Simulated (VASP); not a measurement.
# SiH4C16 in VASP: a series of runs, part 2 of 2

VASP 6.6.1. Earlier steps stand in the parts before.

## (3) Single point, LDA, collinear spin

INCAR reads:

```
PREC = Accurate
ENCUT = 520
EDIFF = 1E-6
ISMEAR = 0
SIGMA = 0.05
LREAL = F
LASPH = T
NELM = 200
ALGO = Normal
ISIF = 2
LWAVE = F
LCHARG = F
ISPIN = 2
MAGMOM = 0 0 0 0 0 0 0 0 0 0 0 0 0 0 0 0 -0.21 0 0 0 0.08
LORBIT = 11
NBANDS = 56
GGA_COMPAT = F
NELMDL = -8
```

KPOINTS reads:

```
Automatic mesh
0
Gamma
  3 3 1
```

POSCAR reads:

```
SiH4C16
1.0
    5.0487420000      0.0000000000      0.0000000000
    2.5243710000      4.3723390000      0.0000000000
    0.0000000000      0.0000000000     15.6764260000
H C Si
4 16 1
Direct
    0.1666667848      0.1666666285      0.0637901139
    0.6666667848      0.1666666285      0.0637901139
    0.1666666285      0.6666667429      0.0637901139
    0.6666666285      0.6666667429      0.0637901139
    0.1666667848      0.1666666285      0.1339591052
    0.6666667848      0.1666666285      0.1339591052
    0.1666666285      0.6666667429      0.1339591052
    0.6666666285      0.6666667429      0.1339591052
   -0.1666666285      0.3333332571      0.1668292250
    0.3333333715      0.3333332571      0.1668292250
   -0.1666667848      0.8333333715      0.1668292250
    0.3333332152      0.8333333715      0.1668292250
   -0.1660070796      0.3321345852      0.2702892228
    0.3333372369      0.3334071306      0.2592000243
   -0.1660339469      0.8339941162      0.2702984086
    0.3321099384      0.8340179021      0.2702885849
    0.0000087998      0.0000386521      0.2893698474
    0.4964807882      0.0071128977      0.2970044320
    0.0070750640      0.4965200548      0.2970027097
    0.4965026879      0.4965442981      0.2970090249
    0.3333272200      0.3335285759      0.3865772084
```

Potentials or basis: VASP PAW LDA potentials, release 64 (H, C, Si).

Command:

```bash
cat potpaw_LDA.64/H/POTCAR potpaw_LDA.64/C/POTCAR potpaw_LDA.64/Si/POTCAR > POTCAR
mpirun -np 1 vasp_std > vasp.out
```

OUTCAR:

```text
PREC = Accurate
   ENCUT = 520
   EDIFF = 1E-6
   ISMEAR = 0
   LREAL = F
   LASPH = T
   NELM = 200
   ISIF = 2
   ISPIN = 2
   LORBIT = 11
   NELMDL = -8

 ion  position               nearest neighbor table
   1  0.167  0.167  0.064-   5 1.10
   2  0.667  0.167  0.064-   6 1.10
   3  0.167  0.667  0.064-   7 1.10
   4  0.667  0.667  0.064-   8 1.10
   5  0.167  0.167  0.134-   1 1.10  10 1.55  12 1.55   9 1.55
   6  0.667  0.167  0.134-   2 1.10   9 1.55  11 1.55  10 1.55
   7  0.167  0.667  0.134-   3 1.10  12 1.55  11 1.55  10 1.55
   8  0.667  0.667  0.134-   4 1.10  11 1.55  12 1.55   9 1.55
   9  0.833  0.333  0.167-   6 1.55   5 1.55   8 1.55  13 1.62
  10  0.333  0.333  0.167-  14 1.45   5 1.55   6 1.55   7 1.55
  11  0.833  0.833  0.167-   8 1.55   6 1.55   7 1.55  15 1.62
  12  0.333  0.833  0.167-   7 1.55   5 1.55   8 1.55  16 1.62
  13  0.834  0.332  0.270-  17 1.48  19 1.53  20 1.53   9 1.62
  14  0.333  0.333  0.259-  10 1.45  19 1.54  18 1.54  20 1.54  21 2.00
  15  0.834  0.834  0.270-  17 1.48  19 1.53  18 1.53  11 1.62
  16  0.332  0.834  0.270-  17 1.48  18 1.53  20 1.53  12 1.62
  17  0.000  0.000  0.289-  15 1.48  13 1.48  16 1.48
  18  0.496  0.007  0.297-  16 1.53  15 1.53  14 1.54  21 2.00
  19  0.007  0.497  0.297-  15 1.53  13 1.53  14 1.54  21 2.00
  20  0.497  0.497  0.297-  16 1.53  13 1.53  14 1.54  21 2.00
  21  0.333  0.334  0.387-  14 2.00  20 2.00  19 2.00  18 2.00

  LATTYP: Found a hexagonal cell.
 ALAT       =     5.0487421480
 C/A-ratio  =     3.1050161685

  Lattice vectors:

 A1 = (  -2.5243710000,  -4.3723390000,   0.0000000000)
 A2 = (   5.0487420000,   0.0000000000,   0.0000000000)
 A3 = (   0.0000000000,   0.0000000000,  15.6764260000)

Analysis of symmetry for initial positions (statically):
=====================================================================
 Subroutine PRICEL returns:
 Original cell was already a primitive cell.

 Routine SETGRP: Setting up the symmetry group for a
 hexagonal supercell.

 Subroutine GETGRP returns: Found  1 space group operations
 (whereof  1 operations were pure point group operations)
 out of a pool of 24 trial point group operations.

The static configuration has the point symmetry C_1 .

Analysis of symmetry for dynamics (positions and initial velocities):
=====================================================================
 Subroutine PRICEL returns:
 Original cell was already a primitive cell.

 Routine SETGRP: Setting up the symmetry group for a
 hexagonal supercell.

 Subroutine GETGRP returns: Found  1 space group operations
 (whereof  1 operations were pure point group operations)
 out of a pool of 24 trial point group operations.

The dynamic configuration has the point symmetry C_1 .

Analysis of structural, dynamic, and magnetic symmetry:
=====================================================================
 Subroutine PRICEL returns:
 Original cell was already a primitive cell.

 Routine SETGRP: Setting up the symmetry group for a
 hexagonal supercell.

 Subroutine GETGRP returns: Found  1 space group operations
 (whereof  1 operations were pure point group operations)
 out of a pool of 24 trial point group operations.

The overall configuration has the point symmetry C_1 .

 Subroutine INISYM returns: Found  1 space group operations
 (whereof  1 operations are pure point group operations),
 and found     1 'primitive' translations

[... 127 lines left out ...]
   ISMEAR =     0;   SIGMA  =   0.05  broadening in eV -4-tet -1-fermi 0-gaus
   EFERMI_NEDOS =   21; number of points for ismear=-14 and -15
   IALGO  =     38    algorithm
   IMIX   =      4    mixing-type and parameters
     AMIX     =   0.40;   BMIX     =  1.00
     AMIX_MAG =   1.60;   BMIX_MAG =  1.00
  volume/ion in A,a.u.               =      16.48       111.20
  Fermi-wavevector in a.u.,A,eV,Ry     =   0.970073  1.833172 12.803642  0.941041
  Thomas-Fermi vector in A             =   2.100178
   LORBIT       =     11    0 simple, 1 ext, 2 COOP (PROOUT), +10 PAW based schemes
   GGA     = CA    functional components
   LHFCALC =     F    Hartree Fock is set to
   AEXX    =    0.0000 exact exchange contribution
   IVDW    =     0    specifies the selected vdW correction
   LEPSILON=     F    determine dielectric tensor
   LRPA    =     F    only Hartree local field effects (RPA)
 spin polarized calculation
 Gauss-broadening in eV      SIGMA  =   0.05
  energy-cutoff  :      520.00
  volume of cell :      346.05
 maximum number of plane-waves:      9383
 NGX is ok and might be reduce to    40

 number of electron      72.0000004 magnetization      -0.0003662

 number of electron      72.0000004 magnetization       0.0000304

 Free energy of the ion-electron system (eV)
  ---------------------------------------------------
  ext. energy  EPLUGINS =         0.00000000
  ---------------------------------------------------
  free energy    TOTEN  =      -176.18424823 eV

  energy without entropy =     -176.17368742  energy(sigma->0) =     -176.17896783

 E-fermi :   0.7333     XC(G=0):  -5.6496

 val. band max:        0.7124628342   @ k =  -0.3333   0.3333   0.0000
 cond. band min:       0.7542081739   @ k =  -0.3333   0.3333   0.0000
 fundamental gap:      0.0417453397
 Fermi energy:         0.7333070504

 spin component 1

 k-point     1 :       0.0000    0.0000    0.0000
  band No.  band energies     occupation
      1     -20.2774      1.00000
      2     -17.6012      1.00000
      3     -15.4876      1.00000
      4     -14.7586      1.00000
      5     -14.7584      1.00000
      6     -13.9126      1.00000
[... 244 lines left out ...]
     47       7.0525      0.00000
     48       7.1917      0.00000
 Fermi energy:         0.7333070504

 spin component 2

 k-point     1 :       0.0000    0.0000    0.0000
  band No.  band energies     occupation
      1     -20.2774      1.00000
      2     -17.6012      1.00000
      3     -15.4876      1.00000
      4     -14.7586      1.00000
      5     -14.7584      1.00000
      6     -13.9126      1.00000
[... 244 lines left out ...]
     47       7.0520      0.00000
     48       7.1914      0.00000
 [bands above 48 left out]

------------------------ aborting loop because EDIFF is reached ----------------------------------------

  FORCE on cell =-STRESS in cart. coord.  units (eV):
  Direction    XX          YY          ZZ          XY          YZ          ZX
  --------------------------------------------------------------------------------------
  -------------------------------------------------------------------------------------
  Total      -10.1918797    -10.1899489     -1.9105235     -0.0015203     -0.0164922     -0.0129257
  in kB      -47.1868306    -47.1778914     -8.8454289     -0.0070388     -0.0763566     -0.0598442
  external PRESSURE =     -34.4033836 kB  Pullay stress =       0.0000000 kB

 VOLUME and BASIS-vectors are now :
 -----------------------------------------------------------------------------
  energy-cutoff  :      520.00
  volume of cell :      346.05
      direct lattice vectors                 reciprocal lattice vectors
     5.048742000  0.000000000  0.000000000     0.198069143 -0.114355268  0.000000000
     2.524371000  4.372339000  0.000000000     0.000000000  0.228710537  0.000000000
     0.000000000  0.000000000 15.676426000     0.000000000  0.000000000  0.063790050

 POSITION                                       TOTAL-FORCE (eV/Angst)
 -----------------------------------------------------------------------------------
      1.26219      0.72872      1.00000        -0.003295     -0.001889     -0.252672
      3.78656      0.72872      1.00000         0.003566     -0.001975     -0.252614
      2.52437      2.91489      1.00000         0.000058      0.004177     -0.252606
      5.04874      2.91489      1.00000         0.000133      0.000114     -0.298312
      1.26219      0.72872      2.10000        -0.141703     -0.081686      1.771046
      3.78656      0.72872      2.10000         0.141978     -0.081789      1.771801
[... 13 lines left out ...]
      3.76018      2.17106      4.65604         0.050969      0.029024     -0.066943
      2.52483      1.45830      6.06015        -0.001313     -0.003955      0.134325
 -----------------------------------------------------------------------------------
    total drift:                               -0.000016     -0.000016      0.000749

  FREE ENERGIE OF THE ION-ELECTRON SYSTEM (eV)
  ---------------------------------------------------
  free  energy   TOTEN  =      -176.1842482288 eV

  energy  without entropy=     -176.1736874240  energy(sigma->0) =     -176.17896783

 total charge

# of ion       s       p       d       tot
------------------------------------------
    1        0.631   0.044   0.000   0.676
    2        0.631   0.044   0.000   0.676
    3        0.631   0.044   0.000   0.676
    4        0.631   0.045   0.000   0.676
    5        0.828   1.761   0.000   2.589
    6        0.828   1.761   0.000   2.589
[... 13 lines left out ...]
   20        0.822   1.702   0.000   2.524
   21        0.834   0.776   0.000   1.610
--------------------------------------------------
tot         16.545  28.670   0.000  45.215

 magnetization (x)

# of ion       s       p       d       tot
------------------------------------------
    1        0.000  -0.000   0.000   0.000
    2        0.000  -0.000   0.000   0.000
    3        0.000  -0.000   0.000   0.000
    4       -0.000   0.000   0.000  -0.000
    5       -0.000   0.000   0.000   0.000
    6       -0.000   0.000   0.000   0.000
[... 13 lines left out ...]
   20        0.000   0.000   0.000   0.000
   21        0.000   0.000   0.000   0.000
--------------------------------------------------
tot          0.000   0.000   0.000   0.000
```

Run time: 16 min. Hardware: 1 thread of Oxide Virtual Turin-like, shared host; peak memory 0.43 GiB.

What came out:

```
Free energy                                           : -176.1842 eV
Largest force                                         : 3.287 eV/Å
Band gap on the k mesh                                : 0.04 eV
Net moment                                            : 0.00 μB per cell
Valence electrons inside the program's atomic spheres : H 0.68; C 2.59, 2.52, 2.61, 2.54, 2.64, 2.55 (each value once); Si 1.61
```

Forces on the atoms (eV/Å):
```
H   -0.003 -0.002 -0.253
H    0.004 -0.002 -0.253
H    0.000  0.004 -0.253
H    0.000  0.000 -0.298
C   -0.142 -0.082  1.771
C    0.142 -0.082  1.772
C    0.000  0.164  1.771
C    0.000  0.000  1.967
C    0.001  0.030 -1.050
C    0.001  0.002 -3.287
C   -0.024 -0.013 -1.050
C    0.026 -0.013 -1.051
C   -0.005 -0.075  0.258
C    0.001 -0.004 -0.110
C    0.064  0.038  0.254
C   -0.068  0.035  0.258
C    0.003  0.001 -0.392
C    0.001 -0.057 -0.060
C   -0.052  0.031 -0.062
C    0.051  0.029 -0.067
Si  -0.001 -0.004  0.134
```

Levels at points of the mesh, in eV from the valence-band top:
Spin up:
| k point | band 33 | band 34 | band 35 | band 36 | band 37 | band 38 | band 39 | band 40 |
| --- | --- | --- | --- | --- | --- | --- | --- | --- |
| (0.00, 0.00, 0.00) | -2.64 | -1.52 | -1.52 | -0.55 | 0.13 | 2.24 | 3.60 | 4.12 |
Spin down:
| k point | band 32 | band 33 | band 34 | band 35 | band 36 | band 37 | band 38 | band 39 | band 40 | band 41 |
| --- | --- | --- | --- | --- | --- | --- | --- | --- | --- | --- |
| (0.00, 0.00, 0.00) | -2.64 | -2.64 | -1.52 | -1.52 | -0.55 | 0.13 | 2.24 | 3.60 | 4.12 | 4.16 |

Caveat: the k points lie up to 0.48 Å⁻¹ apart; there is no dipole correction, which matters where the two faces differ.

The gap in the log of VASP goes by the Fermi energy; the results here count the filled bands.